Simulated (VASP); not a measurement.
# Ca (Pm-3m) in VASP: relaxation of cell and atoms with LDA

Aim: the relaxation of cell and atoms of Ca with LDA.

Program: VASP 6.6.1. These are calculated values, not measurements. Logs are shortened: lines on timing, memory, paths and dates and some standing lists are left out, and cuts for length are marked.

**1. The cell of the first run**

It takes space group Pm-3m (No. 221, cubic). The conventional cell has a = 3.630 Å, b = 3.630 Å, c = 3.630 Å, α = 90.00°, β = 90.00°, γ = 90.00°. Ca (site symmetry m-3m) has 6 Ca at 3.63 Å within 4.8 Å.

This isn't the form of Ca at room conditions, which is fcc.

**2. Relaxation of cell and atoms, LDA**

Contents of INCAR:

```
ALGO = Normal
EDIFF = 1E-7
EDIFFG = -0.01
ENCUT = 500
GGA = CA
GGA_COMPAT = F
IBRION = 2
ISIF = 3
ISMEAR = 0
LASPH = T
LCHARG = F
LREAL = F
LWAVE = F
NELM = 120
NELMIN = 4
NSW = 80
PREC = Accurate
SIGMA = 0.1
```

Contents of KPOINTS:

```
k-points
0
Gamma
  6 6 6
```

Contents of POSCAR:

```
Ca
1.0
    3.6300000000      0.0000000000      0.0000000000
    0.0000000000      3.6300000000      0.0000000000
    0.0000000000      0.0000000000      3.6300000000
Ca
1
Direct
    0.0000000000      0.0000000000      0.0000000000
```

Potentials or basis: VASP PAW LDA potentials, release 64 (Ca_sv).

The run is started by

```
$ cat potpaw_LDA.64/Ca_sv/POTCAR > POTCAR
$ mpirun -np 1 vasp_std > vasp.out
```

OUTCAR:

```text
EDIFF = 1E-7
   EDIFFG = -0.01
   ENCUT = 500
   GGA = CA
   IBRION = 2
   ISIF = 3
   ISMEAR = 0
   LASPH = T
   LREAL = F
   NELM = 120
   NELMIN = 4
   NSW = 80
   PREC = Accurate

 ion  position               nearest neighbor table
   1  0.000  0.000  0.000-

  LATTYP: Found a simple cubic cell.
 ALAT       =     3.6300000000

  Lattice vectors:

 A1 = (   3.6300000000,   0.0000000000,   0.0000000000)
 A2 = (   0.0000000000,   3.6300000000,   0.0000000000)
 A3 = (   0.0000000000,   0.0000000000,   3.6300000000)

Analysis of symmetry for initial positions (statically):
=====================================================================
 Subroutine PRICEL returns:
 Original cell was already a primitive cell.

 Routine SETGRP: Setting up the symmetry group for a
 simple cubic supercell.

 Subroutine GETGRP returns: Found 48 space group operations
 (whereof 48 operations were pure point group operations)
 out of a pool of 48 trial point group operations.

The static configuration has the point symmetry O_h .

Analysis of symmetry for dynamics (positions and initial velocities):
=====================================================================
 Subroutine PRICEL returns:
 Original cell was already a primitive cell.

 Routine SETGRP: Setting up the symmetry group for a
 simple cubic supercell.

 Subroutine GETGRP returns: Found 48 space group operations
 (whereof 48 operations were pure point group operations)
 out of a pool of 48 trial point group operations.

The dynamic configuration has the point symmetry O_h .

 Subroutine INISYM returns: Found 48 space group operations
 (whereof 48 operations are pure point group operations),
 and found     1 'primitive' translations

----------------------------------------------------------------------------------------

                                     Primitive cell

  volume of cell :      47.8321

  direct lattice vectors                    reciprocal lattice vectors
     3.630000000  0.000000000  0.000000000     0.275482094  0.000000000  0.000000000
     0.000000000  3.630000000  0.000000000     0.000000000  0.275482094  0.000000000
     0.000000000  0.000000000  3.630000000     0.000000000  0.000000000  0.275482094

  length of vectors
     3.630000000  3.630000000  3.630000000     0.275482094  0.275482094  0.275482094

  position of ions in fractional coordinates (direct lattice)
     0.000000000  0.000000000  0.000000000

  ion indices of the primitive-cell ions
[... 61 lines left out ...]
   ISTART =      0    job   : 0-new  1-cont  2-samecut
   ICHARG =      2    charge: 1-file 2-atom 10-const
   ISPIN  =      1    spin polarized calculation?
   LNONCOLLINEAR =      F non collinear calculations
   LSORBIT =      F    spin-orbit coupling
   LASPH  =      T    aspherical Exc in radial PAW
   ENCUT  =  500.0 eV  36.75 Ry    6.06 a.u.   6.62  6.62  6.62*2*pi/ulx,y,z
   NELM   =    120;   NELMIN=  4; NELMDL= -5     # of ELM steps
   EDIFF  = 0.1E-06   stopping-criterion for ELM
   LREAL  =      F    real-space projection
   EDIFFG = -.1E-01   stopping-criterion for IOM
   NSW    =     80    number of steps for IOM
   IBRION =      2    ionic relax: 0-MD 1-quasi-New 2-CG
   NFREE  =      1    steps in history (QN), initial steepest desc. (CG)
   ISIF   =      3    stress and relaxation
   ISYM   =      2    0-nonsym 1-usesym 2-fastsym
   POTIM  = 0.5000    time-step for ionic-motion
   TEBEG  =    0.0;   TEEND  =   0.0 temperature during run
   PSTRESS=    0.0 pullay stress
   NELECT =      10.0000    total number of electrons
   NUPDOWN=      -1.0000    fix difference up-down
   EMIN   =  10.00;   EMAX   =-10.00  energy-range for DOS
   EFERMI =   0.00;   METHOD = LEGACY
   ISMEAR =     0;   SIGMA  =   0.10  broadening in eV -4-tet -1-fermi 0-gaus
   EFERMI_NEDOS =   21; number of points for ismear=-14 and -15
   IALGO  =     38    algorithm
   IMIX   =      4    mixing-type and parameters
     AMIX     =   0.40;   BMIX     =  1.00
     AMIX_MAG =   1.60;   BMIX_MAG =  1.00
  volume/ion in A,a.u.               =      47.83       322.79
  Fermi-wavevector in a.u.,A,eV,Ry     =   0.971631  1.836117 12.844819  0.944068
  Thomas-Fermi vector in A             =   2.101864
   LORBIT       =      0    0 simple, 1 ext, 2 COOP (PROOUT), +10 PAW based schemes
   GGA     = CA    functional components
   LHFCALC =     F    Hartree Fock is set to
   AEXX    =    0.0000 exact exchange contribution
   IVDW    =     0    specifies the selected vdW correction
   LEPSILON=     F    determine dielectric tensor
   LRPA    =     F    only Hartree local field effects (RPA)
 conjugate gradient relaxation of ions
 non-spin polarized calculation
 Gauss-broadening in eV      SIGMA  =   0.10
  energy-cutoff  :      500.00
  volume of cell :       47.83
 maximum number of plane-waves:      1233
 NGX is ok and might be reduce to    28

--------------------------------------- Ionic step        1  -------------------------------------------

 number of electron      10.0000005 magnetization

 Free energy of the ion-electron system (eV)
  ---------------------------------------------------
  ext. energy  EPLUGINS =         0.00000000
  ---------------------------------------------------
  free energy    TOTEN  =        -1.76110113 eV

  energy without entropy =       -1.75410923  energy(sigma->0) =       -1.75760518

------------------------ aborting loop because EDIFF is reached ----------------------------------------

  FORCE on cell =-STRESS in cart. coord.  units (eV):
  Direction    XX          YY          ZZ          XY          YZ          ZX
  --------------------------------------------------------------------------------------
  -------------------------------------------------------------------------------------
  Total       -0.6550555     -0.6550555     -0.6550555      0.0000000      0.0000000     -0.0000000
  in kB      -21.9416263    -21.9416263    -21.9416263      0.0000000      0.0000000     -0.0000000
  external PRESSURE =     -21.9416263 kB  Pullay stress =       0.0000000 kB
[... 127 lines left out ...]
--------------------------------------- Ionic step        5  -------------------------------------------

 number of electron      10.0000002 magnetization

 Free energy of the ion-electron system (eV)
  ---------------------------------------------------
  ext. energy  EPLUGINS =         0.00000000
  ---------------------------------------------------
  free energy    TOTEN  =        -1.82786867 eV

  energy without entropy =       -1.81935430  energy(sigma->0) =       -1.82361148

 E-fermi :   1.7545     XC(G=0):  -8.1970

 val. band max:        1.6874437856   @ k =   0.5000   0.1667   0.1667
 cond. band min:       2.0657863554   @ k =   0.5000   0.3333   0.3333
 fundamental gap:      0.3783425698
 Fermi energy:         1.7544601079

 k-point     1 :       0.0000    0.0000    0.0000
  band No.  band energies     occupation
      1     -39.5955      2.00000
      2     -20.7409      2.00000
      3     -20.7409      2.00000
      4     -20.7409      2.00000
      5      -2.0029      2.00000
      6       2.6587      0.00000
      7       2.6587      0.00000
      8       6.3019      0.00000
      9       6.3019      0.00000
[... 254 lines left out ...]
  FREE ENERGIE OF THE ION-ELECTRON SYSTEM (eV)
  ---------------------------------------------------
  free  energy   TOTEN  =        -1.8278686697 eV

  energy  without entropy=       -1.8193542955  energy(sigma->0) =       -1.82361148

 reached required accuracy - stopping structural energy minimisation
```

OSZICAR:

```text
N       E                     dE             d eps       ncg     rms          rms(c)
DAV:   1     0.628092155603E+02    0.62809E+02   -0.48888E+03   360   0.942E+02
DAV:   2    -0.317590710989E+00   -0.63127E+02   -0.62963E+02   372   0.221E+02
DAV:   3    -0.171010878670E+01   -0.13925E+01   -0.13865E+01   536   0.348E+01
[... 50 lines left out ...]
DAV:   4    -0.182782311807E+01   -0.63672E-05   -0.20608E-04   415   0.178E-01    0.233E-02
DAV:   5    -0.182786695780E+01   -0.43840E-04   -0.67365E-05   551   0.459E-02    0.120E-02
DAV:   6    -0.182786875381E+01   -0.17960E-05   -0.46844E-06   594   0.189E-02    0.211E-03
DAV:   7    -0.182786858933E+01    0.16449E-06   -0.12457E-06   515   0.772E-03    0.344E-03
DAV:   8    -0.182786866975E+01   -0.80424E-07   -0.22914E-07   429   0.590E-03
   5 F= -.18278687E+01 E0= -.18236115E+01  d E =-.667675E-01
```

It took 24 s on 1 thread of Intel Xeon (Emerald Rapids), shared host; peak memory 0.15 GiB.

What came out:

* Free energy: -1.8279 eV
* Relaxed volume: 39.08 Å³/atom
* Relaxed cell: a = 3.393 Å, b = 3.393 Å, c = 3.393 Å, α = 90.00°, β = 90.00°, γ = 90.00°
* Space group after relaxing (to 0.1 Å): Pm-3m (No. 221)
* Energy gained by relaxing: 66.8 meV/atom
* Ionic steps: 5
* Pressure after relaxing: 0.0 GPa
* Band gap on the k mesh: zero (bands 5 and 6 overlap by 0.96 eV)

The path:
```
step  energy change (eV)  largest force (eV/Å)  pressure (GPa)  volume (Å³)
   1              0.0000                0.0000           -2.19        47.83
   2             -0.0491                0.0000           -1.29        43.44
   3             -0.0654                0.0000           -0.35        40.30
   4             -0.0667                0.0000           -0.06        39.28
   5             -0.0668                0.0000            0.00        39.08
```

Final structure:
```
Ca
1.0
     3.39339    0.00000    0.00000
     0.00000    3.39339    0.00000
     0.00000    0.00000    3.39339
Ca
1
Direct
  0.00000 0.00000 0.00000
```

Caveat: the volume moved by over 15 % at a fixed basis, so the end points are rough.

The gap in the log of VASP goes by the Fermi energy; the results here count the filled bands.